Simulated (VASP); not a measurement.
A run of VASP 6.6.1:

INCAR

```
SYSTEM = Ga
PREC = Accurate ; ENCUT = 520
EDIFF = 1E-8 ; ISMEAR = -1
SIGMA = 0.08 ; LREAL = .False.
LASPH = .True. ; NELM = 100
ALGO = Normal ; ISIF = 2
LWAVE = .False. ; LCHARG = .False.
GGA = PE ; LEFG = .True.
NBANDS = 12
```

Contents of KPOINTS:

```
Automatic mesh
0
Gamma
  16 16 16
  0 0 0
```

The input POSCAR:

```
Ga
1.0
    2.7173092827      0.0000000000      0.0000000000
    0.0000000000      2.7173092827      0.0000000000
    0.0000000000      0.0000000000      2.7173092827
Ga
1
Direct
    0.0000000000      0.0000000000      0.0000000000
```

Potentials or basis: VASP PAW PBE potentials, release 64 (Ga_d).

Launch:

```sh
$ cat potpaw_PBE.64/Ga_d/POTCAR > POTCAR
$ mpirun -np 1 vasp_std > vasp.out
```

Hardware: 1 thread of Intel(R) Xeon(R) 6975P-C (Granite Rapids), on a shared host.

Task: How long does it take, and how much memory?

Result: Run time: 15 s on 1 thread of Intel(R) Xeon(R) 6975P-C (Granite Rapids), on a shared host, peak memory 0.15 GiB. Counts: scf iterations 14, k points 165.
